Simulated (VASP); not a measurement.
A run of VASP 6.6.1 is set up as follows.

The input INCAR:

```
SYSTEM = Mn
  PREC = Accurate
  ENCUT = 500
  EDIFF = 1E-6
  ISMEAR = 0
  SIGMA = 0.1
  LREAL = .FALSE.
  LASPH = .TRUE.
  NELM = 120
  ALGO = Normal
  ISIF = 2
  LWAVE = .FALSE.
  LCHARG = .TRUE.
  GGA = PE
  LELF = .TRUE.
  LVHAR = .TRUE.
  NBANDS = 12
  GGA_COMPAT = .FALSE.
```

Contents of KPOINTS:

```
Automatic mesh
0
G
  24 24 24
  0 0 0
```

The input POSCAR:

```
Mn
1.0
    2.2829517406      0.0000000000      0.0000000000
    0.0000000000      2.2829517406      0.0000000000
    0.0000000000      0.0000000000      2.2829517406
Mn
1
Direct
    0.0000000000      0.0000000000      0.0000000000
```

Potentials or basis: VASP PAW PBE potentials, release 64 (Mn_pv).

The run is started by

```bash
$ cat potpaw_PBE.64/Mn_pv/POTCAR > POTCAR
$ mpirun -np 1 vasp_std > vasp.out
```

Task: What does it give for the band gap on the k mesh?

Result: Zero (an odd number of electrons rules out a gap without spin polarisation).

Task: Estimate the pressure.

Result: 0.1 GPa.

Caveat: the run has no spin polarisation. Spin polarisation is off, so any magnetic state and its effect on volume and gap are missing.

The PBE single point behind this took 17 s of wall time on one MPI rank of Intel Xeon 6975P-C (Granite Rapids). The host was shared with other jobs, which can slow a run.
